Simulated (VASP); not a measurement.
A run of VASP 6.6.1 is set up as follows.

The input INCAR:

```
SYSTEM = Mg3TiCu4
PREC = Accurate
ENCUT = 520
EDIFF = 1E-6
ISMEAR = 0
SIGMA = 0.1
LREAL = .False.
LASPH = .True.
NELM = 80
ALGO = Fast
ISIF = 2
LWAVE = .False.
LCHARG = .True.
GGA = PE
LELF = .True.
LVHAR = .True.
NBANDS = 41
```

The input KPOINTS:

```
Automatic mesh
0
Gamma
  6 6 10
  0 0 0
```

Contents of POSCAR:

```
Mg3TiCu4
1.0
    6.3389237086      0.0000000000      0.0000000000
    0.0000000000      6.3389237086      0.0000000000
    0.0000000000      0.0000000000      3.0861789001
Mg Ti Cu
3 1 4
Direct
    0.0000000000      0.0000000000      0.5000000000
    0.5000000000      0.0000000000      0.5000000000
    0.0000000000      0.5000000000      0.5000000000
    0.5000000000      0.5000000000      0.5000000000
    0.7358894404      0.7358894404      0.0000000000
    0.2641105596      0.2641105596      0.0000000000
    0.2641105596      0.7358894404      0.0000000000
    0.7358894404      0.2641105596      0.0000000000
```

Potentials or basis: VASP PAW PBE potentials, release 64 (Mg, Ti_sv, Cu).

Launch:

```bash
$ cat potpaw_PBE.64/Mg/POTCAR potpaw_PBE.64/Ti_sv/POTCAR potpaw_PBE.64/Cu/POTCAR > POTCAR
$ mpirun -np 1 vasp_std > vasp.out
```

(1) Predict the pressure.

(2) What does it give for the band gap on the k mesh?

(3) What does it give for the largest force?

Answers

(1) 0.1 GPa.

(2) zero (bands 31 and 32 overlap by 1.44 eV).

(3) 0.021 eV/Å.

The PBE single point behind this (8 atoms in its input) took 3.9 min (wall time) on one MPI rank of Intel Xeon 6975P-C (Granite Rapids). The host was shared with other jobs.
